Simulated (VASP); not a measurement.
# CdS (Imm2) in VASP: notebook

The runs below take CdS through single point, with PBEsol.

All numbers are computed with VASP 6.6.1; they aren't measurements. Logs are shortened: lines on timing, memory, paths and dates and some standing lists are left out, and cuts for length are marked.

## Step 1: The cell of the first run

The structure is orthorhombic, space group Imm2 (No. 44). The conventional cell has a = 3.996 Å, b = 4.220 Å, c = 5.652 Å, α = 90.00°, β = 90.00°, γ = 90.00°. Cd (site symmetry mm2) has 4 S at 2.45 to 2.54 Å within 3.2 Å. Within 3.2 Å of S (site symmetry mm2) lie 4 Cd at 2.45 to 2.54 Å.

## Step 2: Single point, PBEsol

INCAR reads:

```
PREC = Accurate
ENCUT = 500
EDIFF = 1E-6
ISMEAR = 0
SIGMA = 0.1
LREAL = False
LASPH = True
NELM = 120
ALGO = Normal
ISIF = 2
LWAVE = False
LCHARG = True
GGA = PS
LELF = True
LVHAR = True
NBANDS = 26
GGA_COMPAT = False
```

KPOINTS reads:

```
regular mesh
0
Gamma
  4 4 4
```

POSCAR reads:

```
CdS
1.0
    3.9962471574      0.0000000000      0.0000000000
    0.0000000000      5.6515469315      0.0000000000
    0.0000000000      0.0000000000      4.2198913141
Cd S
2 2
Direct
    0.0000000000      0.0000000000      0.0000000000
    0.5000000000      0.5000000000      0.5000117000
    0.5000000000      0.2500000000      0.0000000000
    0.0000000000      0.7500000000      0.5000117000
```

Potentials or basis: VASP PAW PBE potentials, release 64 (Cd, S).

Command:

```bash
$ cat potpaw_PBE.64/Cd/POTCAR potpaw_PBE.64/S/POTCAR > POTCAR
$ mpirun -np 1 vasp_std > vasp.out
```

OUTCAR:

```text
PREC = Accurate
   ENCUT = 500
   EDIFF = 1E-6
   ISMEAR = 0
   LREAL = False
   LASPH = True
   NELM = 120
   ISIF = 2
   GGA = PS

 ion  position               nearest neighbor table
   1  0.000  0.000  0.000-   3 2.45   3 2.45   4 2.54   4 2.54
   2  0.500  0.500  0.500-   4 2.45   4 2.45   3 2.54   3 2.54
   3  0.500  0.250  0.000-   1 2.45   1 2.45   2 2.54   2 2.54
   4  0.000  0.750  0.500-   2 2.45   2 2.45   1 2.54   1 2.54

  LATTYP: Found a simple orthorhombic cell.
 ALAT       =     3.9962471574
 B/A-ratio  =     1.0559635448
 C/A-ratio  =     1.4142135631

  Lattice vectors:

 A1 = (  -3.9962471574,   0.0000000000,   0.0000000000)
 A2 = (   0.0000000000,   0.0000000000,   4.2198913141)
 A3 = (   0.0000000000,   5.6515469315,   0.0000000000)

Analysis of symmetry for initial positions (statically):
=====================================================================
 Subroutine PRICEL returns:
 Original cell was already a primitive cell.

 Routine SETGRP: Setting up the symmetry group for a
 simple orthorhombic supercell.

 Subroutine GETGRP returns: Found  4 space group operations
 (whereof  2 operations were pure point group operations)
 out of a pool of  8 trial point group operations.

The static configuration has the point symmetry C_1h.
 The point group associated with its full space group is C_2v.

Analysis of symmetry for dynamics (positions and initial velocities):
=====================================================================
 Subroutine PRICEL returns:
 Original cell was already a primitive cell.

 Routine SETGRP: Setting up the symmetry group for a
 simple orthorhombic supercell.

 Subroutine GETGRP returns: Found  4 space group operations
 (whereof  2 operations were pure point group operations)
 out of a pool of  8 trial point group operations.

The dynamic configuration has the point symmetry C_1h.
 The point group associated with its full space group is C_2v.

 Subroutine INISYM returns: Found  4 space group operations
 (whereof  2 operations are pure point group operations),
 and found     1 'primitive' translations

----------------------------------------------------------------------------------------

                                     Primitive cell

  volume of cell :      95.3062

  direct lattice vectors                    reciprocal lattice vectors
[... 82 lines left out ...]
   PREC   = accura    normal or accurate (medium, high low for compatibility)
   ISTART =      0    job   : 0-new  1-cont  2-samecut
   ICHARG =      2    charge: 1-file 2-atom 10-const
   ISPIN  =      1    spin polarized calculation?
   LNONCOLLINEAR =      F non collinear calculations
   LSORBIT =      F    spin-orbit coupling
   LASPH  =      T    aspherical Exc in radial PAW
   ENCUT  =  500.0 eV  36.75 Ry    6.06 a.u.   7.29 10.30  7.69*2*pi/ulx,y,z
   NELM   =    120;   NELMIN=  2; NELMDL= -5     # of ELM steps
   EDIFF  = 0.1E-05   stopping-criterion for ELM
   LREAL  =      F    real-space projection
[... 7 lines left out ...]
   TEBEG  =    0.0;   TEEND  =   0.0 temperature during run
   PSTRESS=    0.0 pullay stress
   NELECT =      36.0000    total number of electrons
   NUPDOWN=      -1.0000    fix difference up-down
   EMIN   =  10.00;   EMAX   =-10.00  energy-range for DOS
   EFERMI =   0.00;   METHOD = LEGACY
   ISMEAR =     0;   SIGMA  =   0.10  broadening in eV -4-tet -1-fermi 0-gaus
   EFERMI_NEDOS =   21; number of points for ismear=-14 and -15
   IALGO  =     38    algorithm
   IMIX   =      4    mixing-type and parameters
     AMIX     =   0.40;   BMIX     =  1.00
     AMIX_MAG =   1.60;   BMIX_MAG =  1.00
  volume/ion in A,a.u.               =      23.83       160.79
  Fermi-wavevector in a.u.,A,eV,Ry     =   1.183410  2.236321 19.054415  1.400460
  Thomas-Fermi vector in A             =   2.319645
   LORBIT       =      0    0 simple, 1 ext, 2 COOP (PROOUT), +10 PAW based schemes
   GGA     = PS    functional components
   LHFCALC =     F    Hartree Fock is set to
   AEXX    =    0.0000 exact exchange contribution
   IVDW    =     0    specifies the selected vdW correction
   LEPSILON=     F    determine dielectric tensor
   LRPA    =     F    only Hartree local field effects (RPA)
 non-spin polarized calculation
 Gauss-broadening in eV      SIGMA  =   0.10
  energy-cutoff  :      500.00
  volume of cell :       95.31
 maximum number of plane-waves:      2440
 NGX is ok and might be reduce to    30

 number of electron      36.0000000 magnetization

 Free energy of the ion-electron system (eV)
  ---------------------------------------------------
  ext. energy  EPLUGINS =         0.00000000
  ---------------------------------------------------
  free energy    TOTEN  =       -13.50878151 eV

  energy without entropy =      -13.50878151  energy(sigma->0) =      -13.50878151

 E-fermi :   2.0871     XC(G=0):  -9.5665

 val. band max:        1.6407898045   @ k =   0.0000   0.0000   0.0000
 cond. band min:       2.6563387809   @ k =   0.0000   0.0000   0.0000
 fundamental gap:      1.0155489764
 Fermi energy:         2.0871243262

 k-point     1 :       0.0000    0.0000    0.0000
  band No.  band energies     occupation
      1     -11.0739      2.00000
      2     -10.4415      2.00000
      3      -6.3699      2.00000
      4      -6.3174      2.00000
      5      -6.2971      2.00000
      6      -6.1234      2.00000
[... 685 lines left out ...]
     25      10.7778      0.00000
     26      10.7778      0.00000

 [... further k-points ...]

------------------------ aborting loop because EDIFF is reached ----------------------------------------

  FORCE on cell =-STRESS in cart. coord.  units (eV):
  Direction    XX          YY          ZZ          XY          YZ          ZX
  --------------------------------------------------------------------------------------
  -------------------------------------------------------------------------------------
  Total        3.8868395      1.9649762     -0.1900064      0.0000000      0.0000000      0.0000000
  in kB       65.3410713     33.0329172     -3.1941693      0.0000000      0.0000000      0.0000000
  external PRESSURE =      31.7266064 kB  Pullay stress =       0.0000000 kB

 VOLUME and BASIS-vectors are now :
 -----------------------------------------------------------------------------
  energy-cutoff  :      500.00
  volume of cell :       95.31
      direct lattice vectors                 reciprocal lattice vectors
     3.996247157  0.000000000  0.000000000     0.250234773  0.000000000  0.000000000
     0.000000000  5.651546932  0.000000000     0.000000000  0.176942705  0.000000000
     0.000000000  0.000000000  4.219891314     0.000000000  0.000000000  0.236972928

 POSITION                                       TOTAL-FORCE (eV/Angst)
 -----------------------------------------------------------------------------------
      0.00000      0.00000      0.00000         0.000000     -0.441113      0.000241
      1.99812      2.82577      2.11000         0.000000     -0.441113     -0.000241
      1.99812      1.41289      0.00000         0.000000      0.441113      0.000323
      0.00000      4.23866      2.11000         0.000000      0.441113     -0.000323
 -----------------------------------------------------------------------------------
    total drift:                                0.000000      0.000411      0.000000

  FREE ENERGIE OF THE ION-ELECTRON SYSTEM (eV)
  ---------------------------------------------------
  free  energy   TOTEN  =       -13.5087815068 eV

  energy  without entropy=      -13.5087815068  energy(sigma->0) =      -13.50878151
```

OSZICAR:

```text
N       E                     dE             d eps       ncg     rms          rms(c)
DAV:   1     0.244212923524E+03    0.24421E+03   -0.17405E+04  1412   0.124E+03
DAV:   2    -0.115130777358E+01   -0.24536E+03   -0.23671E+03  1506   0.317E+02
DAV:   3    -0.143941858377E+02   -0.13243E+02   -0.13166E+02  1708   0.748E+01
DAV:   4    -0.145242057059E+02   -0.13002E+00   -0.12992E+00  1556   0.708E+00
DAV:   5    -0.145261039125E+02   -0.18982E-02   -0.18981E-02  1674   0.856E-01    0.122E+01
DAV:   6    -0.135429135697E+02    0.98319E+00   -0.17774E+00  1866   0.155E+01    0.944E+00
DAV:   7    -0.135183552815E+02    0.24558E-01   -0.71134E-01  1512   0.464E+00    0.399E+00
DAV:   8    -0.135105866998E+02    0.77686E-02   -0.10274E-01  1484   0.331E+00    0.553E-01
DAV:   9    -0.135087995824E+02    0.17871E-02   -0.17173E-02  1562   0.172E+00    0.156E-01
DAV:  10    -0.135087021204E+02    0.97462E-04   -0.10874E-03  1492   0.362E-01    0.843E-02
DAV:  11    -0.135087389195E+02   -0.36799E-04   -0.14690E-04  1596   0.780E-02    0.564E-02
DAV:  12    -0.135087822903E+02   -0.43371E-04   -0.51535E-05  1436   0.447E-02    0.324E-02
DAV:  13    -0.135087815068E+02    0.78346E-06   -0.99398E-06  1580   0.197E-02
   1 F= -.13508782E+02 E0= -.13508782E+02  d E =-.203468E-11
```

stdout:

```text
POSCAR found type information on POSCAR CdS
 POSCAR found :  2 types and       4 ions
 scaLAPACK will be used
 -----------------------------------------------------------------------------
|                                                                             |
|                                                                             |
|     You enforced a specific xc type in the INCAR file but a different       |
|     I HOPE YOU KNOW WHAT YOU ARE DOING!                                     |
|                                                                             |
 -----------------------------------------------------------------------------

 LDA part: xc-table for (Slater+PW92), standard interpolation
 POSCAR, INCAR and KPOINTS ok, starting setup
 FFT: planning ... GRIDC
 FFT: planning ... GRID_SOFT
 FFT: planning ... GRID
 WAVECAR not read
 entering main loop
```

It took 84 s on 1 thread of Intel Xeon 8259CL, shared host; peak memory 0.22 GiB.

Results:

```yaml
Free_energy: -13.5088 eV
Pressure: 3.2 GPa
Largest_force: 0.441 eV/Å
Band_gap_on_the_k_mesh: 1.02 eV
```

Forces in eV/Å, atoms in the order of the input:
```
Cd   0.000 -0.441  0.000
Cd   0.000 -0.441  0.000
S    0.000  0.441  0.000
S    0.000  0.441  0.000
```

Stress tensor (GPa, compression positive):
```
 6.53  0.00  0.00
 0.00  3.30  0.00
 0.00  0.00 -0.32
```

Caveat: the stress differs along the axes, from -0 to 7 GPa; the PAW data sets were made with another functional, which shifts forces and pressure a little.

## Step 3: Single point, PBEsol

INCAR reads:

```
SYSTEM = CdS
ALGO     = Normal         ! electronic algorithm
EDIFF    = 1E-6           ! SCF threshold, eV
ENCUT    = 500            ! plane-wave cutoff, eV
GGA      = PS             ! functional
GGA_COMPAT= .False.      
ISIF     = 2              ! what is computed and relaxed
ISMEAR   = 0              ! smearing method
LASPH    = .True.         ! aspherical terms in the spheres
LCHARG   = .False.        ! write CHGCAR
LREAL    = .False.        ! projectors in reciprocal space
LWAVE    = .False.        ! write WAVECAR
NBANDS   = 26             ! bands
NELM     = 120            ! most SCF steps
PREC     = Accurate       ! precision mode
SIGMA    = 0.02           ! smearing width, eV
```

KPOINTS reads:

```
k-points
0
Gamma
  8 6 6
  0 0 0
```

POSCAR is that of step 2.

Potentials or basis: VASP PAW PBE potentials, release 64 (Cd, S).

Command:

```bash
$ cat potpaw_PBE.64/Cd/POTCAR potpaw_PBE.64/S/POTCAR > POTCAR
$ mpirun -np 1 vasp_std > vasp.out
```

Wall time 3.9 min (1 thread of Intel Xeon 8259CL, shared host); peak memory 0.29 GiB.

Results (log left out):

| Property | Result |
| --- | --- |
| Free energy | -13.5334 eV |
| Pressure | 3.1 GPa |
| Largest force | 0.440 eV/Å |
| Band gap on the k mesh | 1.02 eV |

Forces on the atoms (eV/Å):
```
Cd   0.000 -0.440  0.000
Cd   0.000 -0.440  0.000
S    0.000  0.440  0.000
S    0.000  0.440  0.000
```

Stress tensor (GPa, compression positive):
```
 6.39  0.00  0.00
 0.00  3.35  0.00
 0.00  0.00 -0.41
```

Levels at points of the mesh, in eV from the valence-band top:
```tsv
k point	band 16	band 17	band 18	band 19	band 20	band 21
(0.00, 0.00, 0.00)	-0.17	-0.03	0.00	1.02	3.08	4.19
(0.50, 0.00, 0.00)	-2.21	-1.07	-1.07	4.05	4.05	5.91
(0.00, 0.50, 0.00)	-1.40	-1.05	-1.05	3.51	3.51	4.59
(0.50, 0.50, 0.00)	-1.05	-0.92	-0.92	2.74	2.74	6.47
(0.00, 0.00, 0.50)	-2.24	-0.84	-0.84	4.38	4.38	5.83
(0.50, 0.00, 0.50)	-2.11	-2.04	-2.04	3.30	3.30	4.31
(0.00, 0.50, 0.50)	-0.81	-0.75	-0.75	3.01	3.01	6.85
(0.50, 0.50, 0.50)	-2.58	-2.41	-2.41	5.31	5.31	5.53
```

Caveat: the stress differs along the axes, from -0 to 6 GPa; the PAW data sets were made with another functional, which shifts forces and pressure a little.
